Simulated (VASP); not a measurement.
**HfO2: single point with LDA**

The system is HfO2.

```
Hf O
1.0
     0.00000    2.50043    2.50043
     2.50043    0.00000    2.50043
     2.50043    2.50043    0.00000
Hf O
1 2
Direct
  0.00000 0.00000 0.00000
  0.25000 0.25000 0.25000
  0.75000 0.75000 0.75000
```

```yaml
Program: VASP 6.6.1
Task: single point
Functional: LDA
Potentials_or_basis: VASP PAW LDA potentials, release 64 (Hf_pv, O)
Cutoff: 600 eV
k_mesh: 4 × 4 × 4
Occupations: gaussian, width 0.01 eV
Spin: no spin polarisation
Dipole_correction: no
Further_INCAR_settings: ALGO = Normal; EDIFF = 1e-06; NBANDS = 18
```

- Pressure: -3.5 GPa
- Band gap on the k mesh: 3.70 eV

Levels at points of the mesh, in eV from the valence-band top:
| k point | band 9 | band 10 | band 11 | band 12 | band 13 | band 14 |
| --- | --- | --- | --- | --- | --- | --- |
| (0.00, 0.00, 0.00) | -0.63 | -0.63 | -0.63 | 3.78 | 3.78 | 6.02 |
| (0.50, 0.00, 0.00) | -2.85 | -1.89 | -1.89 | 4.58 | 4.58 | 7.33 |
| (0.50, 0.50, 0.00) | -1.62 | -1.62 | 0.00 | 3.70 | 5.55 | 6.98 |

Run time: 6 s on 1 thread of Intel Xeon 8481C, with other jobs on the host, peak memory 0.14 GiB.

Caveat: the k points lie up to 0.54 Å⁻¹ apart; spin-orbit coupling is left out, which moves the levels of the heavy elements. A k mesh can miss the band edges.
